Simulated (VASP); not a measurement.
# CdSiP2 (I-42d) in VASP: settings compared, part 2 of 2

VASP 6.6.1. Earlier steps stand in the parts before.

## 4. Single point, PBE

This run uses another cell than the first one, of 21.67 Å³/atom.

INCAR

```
ALGO     = Normal         # electronic algorithm
EDIFF    = 1E-6           # SCF threshold, eV
ENCUT    = 500            # plane-wave cutoff, eV
GGA      = PE             # functional
GGA_COMPAT= False        
ISIF     = 2              # what is computed and relaxed
ISMEAR   = -1             # smearing method
LASPH    = True           # aspherical terms in the spheres
LCHARG   = False          # write CHGCAR
LREAL    = False          # projectors in reciprocal space
LWAVE    = False          # write WAVECAR
NBANDS   = 36             # bands
NELM     = 120            # most SCF steps
PREC     = Accurate       # precision mode
SIGMA    = 0.02           # smearing width, eV
```

KPOINTS

```
k-points
0
Gamma
  6 6 6
```

POSCAR

```
CdSiP2
1.0
   -2.8622486407      2.8622486407      5.2897352357
    2.8622486407     -2.8622486407      5.2897352357
    2.8622486407      2.8622486407     -5.2897352357
Cd Si P
2 2 4
Direct
    0.7500000000      0.2500000000      0.5000000000
    0.0000000000      0.0000000000      0.0000000000
    0.5000000000      0.5000000000      0.0000000000
    0.2500000000      0.7500000000      0.5000000000
    0.8750000000      0.8293936415      0.4543936415
    0.1706063585      0.6250000000      0.0456063585
    0.3750000000      0.4206063585      0.5456063585
    0.5793936415      0.1250000000      0.9543936415
```

Potentials or basis: VASP PAW PBE potentials, release 64 (Cd, Si, P).

Launch:

```bash
$ cat potpaw_PBE.64/Cd/POTCAR potpaw_PBE.64/Si/POTCAR potpaw_PBE.64/P/POTCAR > POTCAR
$ mpirun -np 1 vasp_std > vasp.out
```

OUTCAR:

```text
EDIFF = 1E-6
   ENCUT = 500
   GGA = PE
   ISIF = 2
   ISMEAR = -1
   LASPH = True
   LREAL = False
   NELM = 120
   PREC = Accurate

 ion  position               nearest neighbor table
   1  0.750  0.250  0.500-   6 2.58   8 2.58   7 2.58   5 2.58
   2  0.000  0.000  0.000-   7 2.58   5 2.58   8 2.58   6 2.58
   3  0.500  0.500  0.000-   6 2.27   5 2.27   7 2.27   8 2.27
   4  0.250  0.750  0.500-   7 2.27   6 2.27   5 2.27   8 2.27
   5  0.875  0.829  0.454-   3 2.27   4 2.27   2 2.58   1 2.58
   6  0.171  0.625  0.046-   3 2.27   4 2.27   1 2.58   2 2.58
   7  0.375  0.421  0.546-   4 2.27   3 2.27   2 2.58   1 2.58
   8  0.579  0.125  0.954-   3 2.27   4 2.27   1 2.58   2 2.58

  LATTYP: Found a body centered tetragonal cell.
 ALAT       =     5.7244972814
 C/A-ratio  =     1.8481047245

  Lattice vectors:

 A1 = (  -2.8622486407,   2.8622486407,   5.2897352357)
 A2 = (   2.8622486407,  -2.8622486407,   5.2897352357)
 A3 = (   2.8622486407,   2.8622486407,  -5.2897352357)

Analysis of symmetry for initial positions (statically):
=====================================================================
 Subroutine PRICEL returns:
 Original cell was already a primitive cell.

 Routine SETGRP: Setting up the symmetry group for a
 body centered tetragonal supercell.

 Subroutine GETGRP returns: Found  8 space group operations
 (whereof  4 operations were pure point group operations)
 out of a pool of 16 trial point group operations.

The static configuration has the point symmetry S_4 .
 The point group associated with its full space group is D_2d.

Analysis of symmetry for dynamics (positions and initial velocities):
=====================================================================
 Subroutine PRICEL returns:
 Original cell was already a primitive cell.

 Routine SETGRP: Setting up the symmetry group for a
 body centered tetragonal supercell.

[... 135 lines left out ...]
   IMIX   =      4    mixing-type and parameters
     AMIX     =   0.40;   BMIX     =  1.00
     AMIX_MAG =   1.60;   BMIX_MAG =  1.00
  volume/ion in A,a.u.               =      21.67       146.22
  Fermi-wavevector in a.u.,A,eV,Ry     =   1.095905  2.070961 16.340715  1.201009
  Thomas-Fermi vector in A             =   2.232238
   LORBIT       =      0    0 simple, 1 ext, 2 COOP (PROOUT), +10 PAW based schemes
   GGA     = PE    functional components
   LHFCALC =     F    Hartree Fock is set to
   AEXX    =    0.0000 exact exchange contribution
   IVDW    =     0    specifies the selected vdW correction
   LEPSILON=     F    determine dielectric tensor
   LRPA    =     F    only Hartree local field effects (RPA)
 non-spin polarized calculation
  energy-cutoff  :      500.00
  volume of cell :      173.34
 maximum number of plane-waves:      4440
 NGX is ok and might be reduce to    50
   NGX = 25   NGY = 25   NGZ = 25

 number of electron      52.0000012 magnetization

 Free energy of the ion-electron system (eV)
  ---------------------------------------------------
  ext. energy  EPLUGINS =         0.00000000
  ---------------------------------------------------
  free energy    TOTEN  =       -35.58785573 eV

  energy without entropy =      -35.58785573  energy(sigma->0) =      -35.58785573

 E-fermi :   4.1953     XC(G=0):  -9.5249

 val. band max:        3.8155380738   @ k =   0.0000   0.0000   0.0000
 cond. band min:       5.2343610211   @ k =   0.0000   0.0000   0.0000
 fundamental gap:      1.4188229472
 Fermi energy:         4.1952699155

 k-point     1 :       0.0000    0.0000    0.0000
  band No.  band energies     occupation
      1      -8.7151      2.00000
      2      -6.2834      2.00000
      3      -6.2701      2.00000
      4      -6.2701      2.00000
      5      -4.8145      2.00000
      6      -4.2664      2.00000
[... 925 lines left out ...]
     35       8.5262      0.00000
     36       9.2798      0.00000

 [... further k-points ...]
[... 5 lines left out ...]
  --------------------------------------------------------------------------------------
  -------------------------------------------------------------------------------------
  Total        0.0846961      0.0846961      0.0764452      0.0000000     -0.0000000      0.0000000
  in kB        0.7828265      0.7828265      0.7065654      0.0000000     -0.0000000      0.0000000
  external PRESSURE =       0.7574061 kB  Pullay stress =       0.0000000 kB

 VOLUME and BASIS-vectors are now :
 -----------------------------------------------------------------------------
  energy-cutoff  :      500.00
  volume of cell :      173.34
      direct lattice vectors                 reciprocal lattice vectors
    -2.862248641  2.862248641  5.289735236     0.000000000  0.174687829  0.094522689
     2.862248641 -2.862248641  5.289735236     0.174687829  0.000000000  0.094522689
     2.862248641  2.862248641 -5.289735236     0.174687829  0.174687829  0.000000000

 POSITION                                       TOTAL-FORCE (eV/Angst)
 -----------------------------------------------------------------------------------
     -0.00000      2.86225      2.64487         0.000000     -0.000000      0.000000
      0.00000      0.00000      0.00000         0.000000     -0.000000      0.000000
      0.00000      0.00000      5.28974        -0.000000     -0.000000     -0.000000
      2.86225     -0.00000      2.64487         0.000000     -0.000000     -0.000000
      1.17005      1.43112      6.61217        -0.040530     -0.000000     -0.000000
      1.43112     -1.17005      3.96730        -0.000000      0.040530     -0.000000
      1.69220      1.43112      1.32243         0.040530     -0.000000     -0.000000
      1.43112      4.03230     -1.32243        -0.000000     -0.040530     -0.000000
 -----------------------------------------------------------------------------------
    total drift:                                0.000001      0.000001      0.000001

  FREE ENERGIE OF THE ION-ELECTRON SYSTEM (eV)
  ---------------------------------------------------
  free  energy   TOTEN  =       -35.5878557345 eV

  energy  without entropy=      -35.5878557345  energy(sigma->0) =      -35.58785573
```

OSZICAR:

```text
N       E                     dE             d eps       ncg     rms          rms(c)
DAV:   1     0.269545439365E+03    0.26955E+03   -0.23005E+04  2160   0.124E+03
DAV:   2    -0.202089095093E+02   -0.28975E+03   -0.27924E+03  2424   0.280E+02
DAV:   3    -0.369006793094E+02   -0.16692E+02   -0.16559E+02  2680   0.651E+01
DAV:   4    -0.371263343678E+02   -0.22566E+00   -0.22526E+00  2588   0.756E+00
DAV:   5    -0.371302752000E+02   -0.39408E-02   -0.39399E-02  2596   0.100E+00    0.121E+01
DAV:   6    -0.357082413548E+02    0.14220E+01   -0.26775E+00  2520   0.159E+01    0.885E+00
DAV:   7    -0.355951531405E+02    0.11309E+00   -0.14818E+00  2440   0.559E+00    0.382E+00
DAV:   8    -0.355883300829E+02    0.68231E-02   -0.16583E-01  2468   0.370E+00    0.107E+00
DAV:   9    -0.355881378215E+02    0.19226E-03   -0.21397E-02  2544   0.165E+00    0.200E-01
DAV:  10    -0.355876693079E+02    0.46851E-03   -0.24246E-03  2508   0.457E-01    0.104E-01
DAV:  11    -0.355878699607E+02   -0.20065E-03   -0.14013E-03  2544   0.238E-01    0.659E-02
DAV:  12    -0.355878499550E+02    0.20006E-04   -0.19609E-04  2380   0.120E-01    0.431E-02
DAV:  13    -0.355878613135E+02   -0.11359E-04   -0.19152E-05  2420   0.278E-02    0.177E-02
DAV:  14    -0.355878553590E+02    0.59545E-05   -0.20444E-05  2600   0.455E-02    0.296E-03
DAV:  15    -0.355878557345E+02   -0.37551E-06   -0.42593E-06  2260   0.925E-03
   1 F= -.35587856E+02 E0= -.35587856E+02  d E =-.211067E-10
```

stdout:

```text
POSCAR found type information on POSCAR CdSiP
 POSCAR found :  3 types and       8 ions
 scaLAPACK will be used
 LDA part: xc-table for (Slater+PW92), standard interpolation
 POSCAR, INCAR and KPOINTS ok, starting setup
 FFT: planning ... GRIDC
 FFT: planning ... GRID_SOFT
 FFT: planning ... GRID
 WAVECAR not read
 entering main loop
```

It took 2 min on 1 thread of Intel Xeon 6975P-C (Granite Rapids), shared host; peak memory 0.43 GiB.

What came out:

- Free energy: -35.5879 eV
- Pressure: 0.1 GPa
- Largest force: 0.041 eV/Å
- Band gap on the k mesh: 1.42 eV

Forces in eV/Å, atoms in the order of the input:
```
Cd   0.000  0.000  0.000
Cd   0.000  0.000  0.000
Si   0.000  0.000  0.000
Si   0.000  0.000  0.000
P   -0.041  0.000  0.000
P    0.000  0.041  0.000
P    0.041  0.000  0.000
P    0.000 -0.041  0.000
```

A k mesh can miss the band edges.

## 5. Single point, r2SCAN

POSCAR

```
CdSiP2
1.0
   -2.8468551885      2.8468551885      5.2420618343
    2.8468551885     -2.8468551885      5.2420618343
    2.8468551885      2.8468551885     -5.2420618343
Cd Si P
2 2 4
Direct
    0.7500000000      0.2500000000      0.5000000000
    0.0000000000      0.0000000000      0.0000000000
    0.5000000000      0.5000000000      0.0000000000
    0.2500000000      0.7500000000      0.5000000000
    0.8750000000      0.8288409815      0.4538409815
    0.1711590185      0.6250000000      0.0461590185
    0.3750000000      0.4211590185      0.5461590185
    0.5788409815      0.1250000000      0.9538409815
```

INCAR.step1

```
  PREC = Accurate
  ENCUT = 550
  ISMEAR = 0
  SIGMA = 0.01
  LREAL = F
  LASPH = T
  NELM = 120
  NBANDS = 36
  GGA = PE
  ALGO = Normal
  EDIFF = 1E-5
  LWAVE = T
  LCHARG = F
  GGA_COMPAT = F
```

INCAR.step2

```
  PREC = Accurate
  ENCUT = 550
  EDIFF = 1E-6
  ISMEAR = 0
  SIGMA = 0.01
  LREAL = F
  LASPH = T
  NELM = 120
  ALGO = Normal
  ISIF = 2
  LWAVE = F
  LCHARG = F
  METAGGA = R2SCAN
  LMIXTAU = T
  NBANDS = 36
  ISTART = 1
  GGA_COMPAT = F
```

KPOINTS

```
Automatic mesh
0
Gamma
  6 6 6
```

Potentials or basis: VASP PAW PBE potentials, release 64 (Cd, Si, P).

Launch:

```bash
$ cat potpaw_PBE.64/Cd/POTCAR potpaw_PBE.64/Si/POTCAR potpaw_PBE.64/P/POTCAR > POTCAR
$ cp INCAR.step1 INCAR
$ mpirun -np 1 vasp_std > vasp.out
$ cp INCAR.step2 INCAR
$ mpirun -np 1 vasp_std > vasp.out
```

OUTCAR:

```text
PREC = Accurate
   ENCUT = 550
   EDIFF = 1E-6
   ISMEAR = 0
   LREAL = F
   LASPH = T
   NELM = 120
   ISIF = 2
   METAGGA = R2SCAN
   ISTART = 1

 ion  position               nearest neighbor table
   1  0.750  0.250  0.500-   8 2.57   5 2.57   7 2.57   6 2.57
   2  0.000  0.000  0.000-   5 2.57   6 2.57   8 2.57   7 2.57
   3  0.500  0.500  0.000-   5 2.26   6 2.26   7 2.26   8 2.26
   4  0.250  0.750  0.500-   5 2.26   6 2.26   7 2.26   8 2.26
   5  0.875  0.829  0.454-   3 2.26   4 2.26   2 2.57   1 2.57
   6  0.171  0.625  0.046-   3 2.26   4 2.26   2 2.57   1 2.57
   7  0.375  0.421  0.546-   3 2.26   4 2.26   1 2.57   2 2.57
[... 1152 lines left out ...]
  Total       -0.0930336     -0.0930336     -0.1016195      0.0000000     -0.0000000      0.0000000
  in kB       -0.8771174     -0.8771174     -0.9580646      0.0000000     -0.0000000      0.0000000
  external PRESSURE =      -0.9040998 kB  Pullay stress =       0.0000000 kB

 VOLUME and BASIS-vectors are now :
 -----------------------------------------------------------------------------
  energy-cutoff  :      550.00
  volume of cell :      169.94
      direct lattice vectors                 reciprocal lattice vectors
    -2.846855189  2.846855189  5.242061834     0.000000000  0.175632397  0.095382316
     2.846855189 -2.846855189  5.242061834     0.175632397  0.000000000  0.095382316
     2.846855189  2.846855189 -5.242061834     0.175632397  0.175632397  0.000000000

 POSITION                                       TOTAL-FORCE (eV/Angst)
 -----------------------------------------------------------------------------------
      0.00000      2.84686      2.62103        -0.000000     -0.000000     -0.000000
      0.00000      0.00000      0.00000        -0.000000     -0.000000     -0.000000
      0.00000      0.00000      5.24206        -0.000000      0.000000      0.000000
      2.84686      0.00000      2.62103         0.000000     -0.000000      0.000000
      1.16061      1.42343      6.55258        -0.057365     -0.000000     -0.000000
      1.42343     -1.16061      3.93155        -0.000000      0.057365      0.000000
      1.68624      1.42343      1.31052         0.057365     -0.000000      0.000000
      1.42343      4.00747     -1.31052        -0.000000     -0.057365     -0.000000
 -----------------------------------------------------------------------------------
    total drift:                                0.000000      0.000000     -0.000000

  FREE ENERGIE OF THE ION-ELECTRON SYSTEM (eV)
  ---------------------------------------------------
  free  energy   TOTEN  =       -95.9363195285 eV

  energy  without entropy=      -95.9363195285  energy(sigma->0) =      -95.93631953
```

OSZICAR.step1:

```text
N       E                     dE             d eps       ncg     rms          rms(c)
DAV:   1     0.291870954172E+03    0.29187E+03   -0.24475E+04  2160   0.135E+03
DAV:   2    -0.182297746889E+02   -0.31010E+03   -0.29802E+03  2396   0.291E+02
DAV:   3    -0.368939509364E+02   -0.18664E+02   -0.18502E+02  2652   0.691E+01
DAV:   4    -0.371652786542E+02   -0.27133E+00   -0.27071E+00  2584   0.818E+00
DAV:   5    -0.371697750998E+02   -0.44964E-02   -0.44940E-02  2600   0.107E+00    0.125E+01
DAV:   6    -0.356959606961E+02    0.14738E+01   -0.27565E+00  2508   0.165E+01    0.913E+00
DAV:   7    -0.355769793890E+02    0.11898E+00   -0.15683E+00  2456   0.578E+00    0.396E+00
DAV:   8    -0.355700418073E+02    0.69376E-02   -0.17486E-01  2488   0.386E+00    0.112E+00
DAV:   9    -0.355698041915E+02    0.23762E-03   -0.22167E-02  2564   0.171E+00    0.215E-01
DAV:  10    -0.355692846156E+02    0.51958E-03   -0.25763E-03  2556   0.467E-01    0.105E-01
DAV:  11    -0.355694843559E+02   -0.19974E-03   -0.15193E-03  2540   0.257E-01    0.695E-02
DAV:  12    -0.355694569326E+02    0.27423E-04   -0.22097E-04  2392   0.131E-01    0.462E-02
DAV:  13    -0.355694675392E+02   -0.10607E-04   -0.19052E-05  1812   0.257E-02    0.191E-02
DAV:  14    -0.355694606186E+02    0.69206E-05   -0.21920E-05  1528   0.493E-02
   1 F= -.35569461E+02 E0= -.35569461E+02  d E =-.393709E-47
```

Run time: 9.9 min. Hardware: 1 thread of Intel Xeon 6975P-C (Granite Rapids), shared host; peak memory 0.52 GiB.

Results:

```
Free energy            : -95.9363 eV
Pressure               : -0.1 GPa
Largest force          : 0.057 eV/Å
Band gap on the k mesh : 1.61 eV
```

Forces in eV/Å, atoms in the order of the input:
```
Cd   0.000  0.000  0.000
Cd   0.000  0.000  0.000
Si   0.000  0.000  0.000
Si   0.000  0.000  0.000
P   -0.057  0.000  0.000
P    0.000  0.057  0.000
P    0.057  0.000  0.000
P    0.000 -0.057  0.000
```

Caveat: the PAW data sets were made with another functional, which shifts forces and pressure a little. A k mesh can miss the band edges.

## 6. Summary

```csv
task,level,cell,cutoff (eV),smearing,gap on the mesh (eV),pressure (GPa),largest force (eV/Å)
relaxation of cell and atoms,PBE,"relaxed from a = 6.612 Å, angles 129.1, 129.1, 74.9°, 8 atoms, atomic positions A",500,fermi-dirac 0.02 eV,1.42,0.0,-
single point,PBE,"a = 6.610 Å, angles 129.0, 129.0, 75.1°, 8 atoms, atomic positions B",500,fermi-dirac 0.02 eV,1.37,1.7,0.02
single point,PBE,"a = 6.661 Å, angles 129.1, 129.1, 74.8°, 8 atoms, atomic positions C",500,fermi-dirac 0.02 eV,1.42,0.1,0.04
single point,r2SCAN,"a = 6.610 Å, angles 129.0, 129.0, 75.1°, 8 atoms, atomic positions B",550,gaussian 0.01 eV,1.61,-0.1,0.06
```

Alike in all rows: potentials or basis VASP PAW PBE potentials, release 64 (Cd, Si, P); no spin polarisation; k mesh 6 × 6 × 6.

Caveats: the PAW data sets were made with another functional, which shifts forces and pressure a little (at least some runs).

Absolute energies hang on the potentials; compare differences alone.
